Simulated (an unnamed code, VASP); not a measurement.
# P: VASP beside the unnamed code

Contents of INCAR:

```
SYSTEM = P
  PREC = Accurate
  ENCUT = 520
  EDIFF = 1E-6
  ISMEAR = 0
  SIGMA = 0.05
  LREAL = .FALSE.
  LASPH = .TRUE.
  NELM = 100
  ALGO = Normal
  ISIF = 2
  LWAVE = .FALSE.
  LCHARG = .FALSE.
  GGA = PS
  NBANDS = 18
```

KPOINTS

```
regular mesh
0
G
  8 1 6
  0 0 0
```

Contents of POSCAR:

```
P
1.0
    3.2843671017      0.0000000000      0.0000000000
    0.0000000000     34.8747470704      0.0000000000
    0.0000000000      0.0000000000      4.4369100789
P
4
Direct
   -0.0258353622      0.9672545504      0.5826201292
    0.0000000000      0.0303123764      0.4173798708
    0.5000000000      0.0303123764      0.0826201292
    0.5000000000      0.9696876236      0.9173798708
```

Input for the unnamed code:

```yaml
crystal:
  lattice:
    - [3.2843671017, 0.0, 0.0]
    - [0.0, 34.8747470704, 0.0]
    - [0.0, 0.0, 4.4369100789]
  atoms:
    - { symbol: P, position: [-0.0258353622, 0.9672545504, 0.5826201292] }
    - { symbol: P, position: [0.0, 0.0303123764, 0.4173798708] }
    - { symbol: P, position: [0.5, 0.0303123764, 0.0826201292] }
    - { symbol: P, position: [0.5, 0.9696876236, 0.9173798708] }
basis:
  ecutwfc: 420
kpoints:
  mp_grid: { grid: [8, 1, 6] }
hamiltonian:
  xc: pbesol
scf:
  occupations: { method: gaussian, width: 0.05 }
output:
  forces: true
  stress: true
  eigenvalues: true
  write_density: true
  write_potential: true
  elf: true
  volumetric_format: npy
```

Alike in both runs: task single point; functional PBEsol; k mesh 8 × 1 × 6; occupations gaussian, width 0.05 eV; no spin polarisation.

```csv
,VASP,unnamed code
version,VASP 6.6.1,unnamed code
potentials or method,"VASP PAW PBE potentials, release 64 (P)","scalar-relativistic, plane waves, PAW"
plane-wave cutoff (eV),520,420
valence electrons in the cell,20,20
```

```tsv
	VASP	unnamed code	unnamed code less VASP
gap on the k mesh at the Fermi level (eV)	0.52	0.50	-0.015
least direct gap on the mesh (eV)	0.52	0.50	-0.015
rms of the force components (eV/Å)	0.460	0.458	-0.0024
```

VASP's potentials were made for PBE, not for PBEsol. Atom by atom the forces differ by 0.013 eV/Å (rms over components).

Run times:

|  | VASP | unnamed code |
| --- | --- | --- |
| wall time | not given | 16 s |
| run on | 1 core | 1 thread |
| processor | AMD EPYC 9R45 (Zen 5) | Intel Xeon Platinum 8488C (Sapphire Rapids) |
| launch command | `mpirun -np 1 vasp_std > vasp.out` | `dft run input.yaml --threads 1 --pin off --max-ram 2560MiB --backend cpu --events-out ev --progress --plain --runs-dir out` |

Each time is that of a single run on a shared host, so it is rough. A run may also have computed things that aren't shown. The unnamed code was a development build. These times show the scale of the cost.
